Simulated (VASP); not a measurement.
# CdH2O2 (P3m1) in VASP: a series of runs

The runs below take CdH2O2 through single point, with LDA.

Program: VASP 6.6.1. These are calculated values, not measurements. Logs are shortened: lines on timing, memory, paths and dates and some standing lists are left out, and cuts for length are marked.

## Step 1: The cell of the first run

Symmetry: P3m1, No. 156, trigonal system. The conventional cell has a = 3.516 Å, b = 3.516 Å, c = 4.643 Å, α = 90.00°, β = 90.00°, γ = 120.00°. Cd (site symmetry 3m) has 6 O at 2.32 Å and 9 H at 2.70 to 3.13 Å within 3.2 Å. Within 1.7 Å of H (site symmetry 3m) lie 1 O at 1.27 Å. Within 0.9 Å of H (site symmetry 3m) lie 1 O at 0.67 Å. Within 1.7 Å of O (site symmetry 3m) lie 1 H at 1.27 Å. Within 0.9 Å of O (site symmetry 3m) lie 1 H at 0.67 Å.

## Step 2: Single point, LDA

INCAR

```
SYSTEM = CdH2O2
ALGO = Normal
EDIFF = 1E-6
ENCUT = 600
GGA = CA
GGA_COMPAT = .FALSE.
ISIF = 2
ISMEAR = 0
LASPH = .TRUE.
LCHARG = .FALSE.
LREAL = .FALSE.
LWAVE = .FALSE.
NBANDS = 21
NELM = 120
PREC = Accurate
SIGMA = 0.05
```

KPOINTS

```
k-points
0
G
  9 9 6
  0 0 0
```

POSCAR

```
CdH2O2
1.0
    3.5155259648      0.0000000000      0.0000000000
   -1.7577629824      3.0445347931      0.0000000000
    0.0000000000      0.0000000000      4.6429792900
Cd H O
1 2 2
Direct
    0.0000000000      0.0000000000      0.0000000000
    0.6666666667      0.3333333333      0.4863470353
    0.3333333333      0.6666666667      0.3844255953
    0.6666666667      0.3333333333      0.7593720000
    0.3333333333      0.6666666667      0.2406280000
```

Potentials or basis: VASP PAW LDA potentials, release 64 (Cd, H, O).

Launch:

```console
cat potpaw_LDA.64/Cd/POTCAR potpaw_LDA.64/H/POTCAR potpaw_LDA.64/O/POTCAR > POTCAR
mpirun -np 1 vasp_std > vasp.out
```

OUTCAR:

```text
SYSTEM = CdH2O2
   EDIFF = 1E-6
   ENCUT = 600
   GGA = CA
   ISIF = 2
   ISMEAR = 0
   LASPH = .TRUE.
   LREAL = .FALSE.
   NELM = 120
   PREC = Accurate

 ion  position               nearest neighbor table
   1  0.000  0.000  0.000-   4 2.32   5 2.32   5 2.32   4 2.32   4 2.32   5 2.32
   2  0.667  0.333  0.486-   4 1.27
   3  0.333  0.667  0.384-   5 0.67
   4  0.667  0.333  0.759-   2 1.27   1 2.32   1 2.32   1 2.32
   5  0.333  0.667  0.241-   3 0.67   1 2.32   1 2.32   1 2.32

 -----------------------------------------------------------------------------
|                                                                             |
|           W    W    AA    RRRRR   N    N  II  N    N   GGGG   !!!           |
|           W    W   A  A   R    R  NN   N  II  NN   N  G    G  !!!           |
|           W    W  A    A  R    R  N N  N  II  N N  N  G       !!!           |
|           W WW W  AAAAAA  RRRRR   N  N N  II  N  N N  G  GGG   !            |
|           WW  WW  A    A  R   R   N   NN  II  N   NN  G    G                |
|           W    W  A    A  R    R  N    N  II  N    N   GGGG   !!!           |
|                                                                             |
|     The distance between some ions is very small. Please check the          |
|     nearest-neighbor list in the OUTCAR file.                               |
|     I HOPE YOU KNOW WHAT YOU ARE DOING!                                     |
|                                                                             |
 -----------------------------------------------------------------------------

  LATTYP: Found a hexagonal cell.
 ALAT       =     3.5155259648
 C/A-ratio  =     1.3207068690

  Lattice vectors:

 A1 = (   3.5155259648,   0.0000000000,   0.0000000000)
 A2 = (  -1.7577629824,   3.0445347931,   0.0000000000)
 A3 = (   0.0000000000,   0.0000000000,   4.6429792900)

Analysis of symmetry for initial positions (statically):
=====================================================================
 Subroutine PRICEL returns:
 Original cell was already a primitive cell.

 Routine SETGRP: Setting up the symmetry group for a
 hexagonal supercell.

 Subroutine GETGRP returns: Found  6 space group operations
 (whereof  6 operations were pure point group operations)
 out of a pool of 24 trial point group operations.

The static configuration has the point symmetry C_3v.

Analysis of symmetry for dynamics (positions and initial velocities):
=====================================================================
 Subroutine PRICEL returns:
 Original cell was already a primitive cell.

 Routine SETGRP: Setting up the symmetry group for a
 hexagonal supercell.

 Subroutine GETGRP returns: Found  6 space group operations
 (whereof  6 operations were pure point group operations)
 out of a pool of 24 trial point group operations.

The dynamic configuration has the point symmetry C_3v.

 Subroutine INISYM returns: Found  6 space group operations
 (whereof  6 operations are pure point group operations),
 and found     1 'primitive' translations

----------------------------------------------------------------------------------------

                                     Primitive cell

  volume of cell :      49.6945

  direct lattice vectors                    reciprocal lattice vectors
     3.515525965  0.000000000  0.000000000     0.284452457  0.164228703  0.000000000
    -1.757762982  3.044534793  0.000000000     0.000000000  0.328457406  0.000000000
     0.000000000  0.000000000  4.642979290     0.000000000  0.000000000  0.215378949

  length of vectors
     3.515525965  3.515525965  4.642979290     0.328457406  0.328457406  0.215378949

  position of ions in fractional coordinates (direct lattice)
     0.000000000  0.000000000  0.000000000
     0.666666667  0.333333333  0.486347035
     0.333333333  0.666666667  0.384425595
     0.666666667  0.333333333  0.759372000
     0.333333333  0.666666667  0.240628000

  ion indices of the primitive-cell ions
   primitive index   ion index
                 1           1
                 2           2
                 3           3
                 4           4
                 5           5

----------------------------------------------------------------------------------------

 KPOINTS: k-points

Automatic generation of k-mesh.
 Grid dimensions read from file:
 generate k-points for:    9    9    6

 Generating k-lattice:

  Cartesian coordinates                     Fractional coordinates (reciprocal lattice)
     0.031605829  0.018247634  0.000000000     0.111111111  0.000000000  0.000000000
     0.000000000  0.036495267  0.000000000     0.000000000  0.111111111  0.000000000
     0.000000000  0.000000000  0.035896492     0.000000000  0.000000000  0.166666667

  Length of vectors
     0.036495267  0.036495267  0.035896492

  Shift w.r.t. Gamma in fractional coordinates (k-lattice)
     0.000000000  0.000000000  0.000000000

 Subroutine IBZKPT returns following result:
 ===========================================

 Found     62 irreducible k-points:

 Following reciprocal coordinates:
            Coordinates               Weight
  0.000000  0.000000  0.000000      1.000000
  0.111111  0.000000  0.000000      6.000000
  0.222222  0.000000  0.000000      6.000000
  0.333333  0.000000  0.000000      6.000000
  0.444444  0.000000  0.000000      6.000000
  0.111111  0.111111  0.000000      6.000000
[... 16 lines left out ...]
  0.222222  0.111111  0.166667     12.000000
 -0.111111  0.333333  0.166667     12.000000
 [... further k-points ...]
   k-points           NKPTS =     62   k-points in BZ     NKDIM =     62   number of bands    NBANDS=     21
   number of dos      NEDOS =    301   number of ions     NIONS =      5
   total plane-waves  NPLWV =  31360
   dimension x,y,z NGX =    28 NGY =   28 NGZ =   40
   dimension x,y,z NGXF=    56 NGYF=   56 NGZF=   80
   ions per type =               1   2   2
   NGX,Y,Z   is equivalent  to a cutoff of  13.24, 13.24, 14.32 a.u.
   NGXF,Y,Z  is equivalent  to a cutoff of  26.48, 26.48, 28.64 a.u.
 SYSTEM =  CdH2O2
   PREC   = accura    normal or accurate (medium, high low for compatibility)
   ISTART =      0    job   : 0-new  1-cont  2-samecut
   ICHARG =      2    charge: 1-file 2-atom 10-const
   ISPIN  =      1    spin polarized calculation?
   LNONCOLLINEAR =      F non collinear calculations
   LSORBIT =      F    spin-orbit coupling
   LASPH  =      T    aspherical Exc in radial PAW
   ENCUT  =  600.0 eV  44.10 Ry    6.64 a.u.   7.02  7.02  9.27*2*pi/ulx,y,z
   NELM   =    120;   NELMIN=  2; NELMDL= -5     # of ELM steps
   EDIFF  = 0.1E-05   stopping-criterion for ELM
   LREAL  =      F    real-space projection
   EDIFFG = 0.1E-04   stopping-criterion for IOM
   NSW    =      0    number of steps for IOM
   IBRION =     -1    ionic relax: 0-MD 1-quasi-New 2-CG
   NFREE  =      0    steps in history (QN), initial steepest desc. (CG)
   ISIF   =      2    stress and relaxation
   ISYM   =      2    0-nonsym 1-usesym 2-fastsym
   POTIM  = 0.5000    time-step for ionic-motion
   TEBEG  =    0.0;   TEEND  =   0.0 temperature during run
   PSTRESS=    0.0 pullay stress
   NELECT =      26.0000    total number of electrons
   NUPDOWN=      -1.0000    fix difference up-down
   EMIN   =  10.00;   EMAX   =-10.00  energy-range for DOS
   EFERMI =   0.00;   METHOD = LEGACY
   ISMEAR =     0;   SIGMA  =   0.05  broadening in eV -4-tet -1-fermi 0-gaus
   EFERMI_NEDOS =   21; number of points for ismear=-14 and -15
   IALGO  =     38    algorithm
   IMIX   =      4    mixing-type and parameters
     AMIX     =   0.40;   BMIX     =  1.00
     AMIX_MAG =   1.60;   BMIX_MAG =  1.00
  volume/ion in A,a.u.               =       9.94        67.07
  Fermi-wavevector in a.u.,A,eV,Ry     =   1.319157  2.492846 23.676535  1.740176
  Thomas-Fermi vector in A             =   2.449076
   LORBIT       =      0    0 simple, 1 ext, 2 COOP (PROOUT), +10 PAW based schemes
   GGA     = CA    functional components
   LHFCALC =     F    Hartree Fock is set to
   AEXX    =    0.0000 exact exchange contribution
   IVDW    =     0    specifies the selected vdW correction
   LEPSILON=     F    determine dielectric tensor
   LRPA    =     F    only Hartree local field effects (RPA)
 non-spin polarized calculation
 Gauss-broadening in eV      SIGMA  =   0.05
  energy-cutoff  :      600.00
  volume of cell :       49.69
 maximum number of plane-waves:      1680
   NGX = 13   NGY = 13   NGZ = 19

 number of electron      25.9999993 magnetization

 Free energy of the ion-electron system (eV)
  ---------------------------------------------------
  ext. energy  EPLUGINS =         0.00000000
  ---------------------------------------------------
  free energy    TOTEN  =       -18.47627923 eV

  energy without entropy =      -18.47627923  energy(sigma->0) =      -18.47627923

 E-fermi :  -0.0619     XC(G=0): -10.5116

 val. band max:       -0.2738636463   @ k =   0.0000   0.0000   0.5000
 cond. band min:       0.8832745327   @ k =   0.0000   0.0000   0.0000
 fundamental gap:      1.1571381790
 Fermi energy:        -0.0619219055

 k-point     1 :       0.0000    0.0000    0.0000
  band No.  band energies     occupation
      1     -21.3008      2.00000
      2     -16.5773      2.00000
      3      -8.0873      2.00000
      4      -6.8070      2.00000
      5      -6.8070      2.00000
      6      -6.0345      2.00000
[... 13 lines left out ...]
     20      16.5163      0.00000
     21      16.6851      0.00000

 k-point     2 :       0.1111    0.0000    0.0000
  band No.  band energies     occupation
      1     -21.2854      2.00000
      2     -16.5640      2.00000
      3      -8.0236      2.00000
      4      -6.7837      2.00000
      5      -6.7543      2.00000
      6      -6.0782      2.00000
[... 13 lines left out ...]
     20      15.5551      0.00000
     21      16.3258      0.00000

 k-point     3 :       0.2222    0.0000    0.0000
  band No.  band energies     occupation
      1     -21.2462      2.00000
      2     -16.5285      2.00000
      3      -7.8807      2.00000
      4      -6.6777      2.00000
      5      -6.6345      2.00000
      6      -6.2123      2.00000
[... 13 lines left out ...]
     20      14.1543      0.00000
     21      15.2861      0.00000

 k-point     4 :       0.3333    0.0000    0.0000
  band No.  band energies     occupation
      1     -21.2022      2.00000
      2     -16.4846      2.00000
      3      -7.7607      2.00000
      4      -6.5515      2.00000
      5      -6.4820      2.00000
      6      -6.3632      2.00000
[... 13 lines left out ...]
     20      12.9900      0.00000
     21      14.5812      0.00000

 k-point     5 :       0.4444    0.0000    0.0000
  band No.  band energies     occupation
      1     -21.1736      2.00000
      2     -16.4539      2.00000
      3      -7.7061      2.00000
      4      -6.5855      2.00000
      5      -6.5377      2.00000
      6      -6.1475      2.00000
[... 13 lines left out ...]
     20      12.9729      0.00000
     21      14.3927      0.00000
[... 382 lines left out ...]
     20      13.0043      0.00000
     21      14.4068      0.00000

 k-point    22 :       0.1111    0.1111    0.1667
  band No.  band energies     occupation
      1     -21.2541      2.00000
      2     -16.5459      2.00000
      3      -7.8989      2.00000
      4      -6.7665      2.00000
      5      -6.6573      2.00000
      6      -6.1464      2.00000
[... 13 lines left out ...]
     20      14.4604      0.00000
     21      15.8533      0.00000

 k-point    23 :       0.2222    0.1111    0.1667
  band No.  band energies     occupation
      1     -21.2140      2.00000
      2     -16.5014      2.00000
      3      -7.7762      2.00000
      4      -6.6832      2.00000
      5      -6.5243      2.00000
      6      -6.2456      2.00000
[... 13 lines left out ...]
     20      13.0077      0.00000
     21      15.1641      0.00000

 k-point    24 :      -0.1111    0.3333    0.1667
  band No.  band energies     occupation
      1     -21.2144      2.00000
      2     -16.4980      2.00000
      3      -7.8200      2.00000
      4      -6.6821      2.00000
      5      -6.5571      2.00000
      6      -6.2578      2.00000
[... 13 lines left out ...]
     20      13.6305      0.00000
     21      15.0215      0.00000

 [... further k-points ...]
[... 5 lines left out ...]
  --------------------------------------------------------------------------------------
  -------------------------------------------------------------------------------------
  Total       -1.7128896     -1.7128896     28.5667152      0.0000000      0.0000000      0.0000000
  in kB      -55.2245222    -55.2245222    921.0069123      0.0000000      0.0000000      0.0000000
  external PRESSURE =     270.1859560 kB  Pullay stress =       0.0000000 kB

 VOLUME and BASIS-vectors are now :
 -----------------------------------------------------------------------------
  energy-cutoff  :      600.00
  volume of cell :       49.69
      direct lattice vectors                 reciprocal lattice vectors
     3.515525965  0.000000000  0.000000000     0.284452457  0.164228703  0.000000000
    -1.757762982  3.044534793  0.000000000     0.000000000  0.328457406  0.000000000
     0.000000000  0.000000000  4.642979290     0.000000000  0.000000000  0.215378949

 POSITION                                       TOTAL-FORCE (eV/Angst)
 -----------------------------------------------------------------------------------
      0.00000      0.00000      0.00000         0.000000     -0.000000     -0.740683
      1.75776      1.01484      2.25810         0.000000     -0.000000      5.075071
     -0.00000      2.02969      1.78488         0.000000     -0.000000     54.814722
      1.75776      1.01484      3.52575         0.000000     -0.000000     -4.485278
     -0.00000      2.02969      1.11723        -0.000000      0.000000    -54.663831
 -----------------------------------------------------------------------------------
    total drift:                               -0.000000     -0.000000     -0.000181

  FREE ENERGIE OF THE ION-ELECTRON SYSTEM (eV)
  ---------------------------------------------------
  free  energy   TOTEN  =       -18.4762792297 eV

  energy  without entropy=      -18.4762792297  energy(sigma->0) =      -18.47627923
```

Run time: 70 s. Hardware: 1 thread of Intel Xeon (Emerald Rapids), shared host; peak memory 0.21 GiB.

What came out:

| Item | Value |
| --- | --- |
| Free energy | -18.4763 eV |
| Pressure | 27.0 GPa |
| Largest force | 54.815 eV/Å |
| Band gap on the k mesh | 1.16 eV (least direct gap 1.34 eV) |

Forces in eV/Å, atoms in the order of the input:
```
Cd    0.000   0.000  -0.741
H     0.000   0.000   5.075
H     0.000   0.000  54.815
O     0.000   0.000  -4.485
O     0.000   0.000 -54.664
```

Levels at points of the mesh, in eV from the valence-band top:
```
           k point  band 11  band 12  band 13  band 14  band 15  band 16
(0.00, 0.00, 0.00)    -1.54    -0.18    -0.18     1.16     5.61     9.25
(0.00, 0.00, 0.50)    -1.68     0.00     0.00     3.45     4.23     8.62
```

Caveat: the cell differs from its parent crystal (all H atoms moved -0.300 Å, as atom 2 towards its neighbour atom 4 (O) at 0.968 Å); atoms lie so close that the PAW spheres overlap strongly, which falsifies energies and pressures; the stress differs along the axes, from -6 to 92 GPa; forces of over 1 eV/Å act on the atoms, so gaps and moduli don't describe the material at rest.

[end of part 1 of 2]
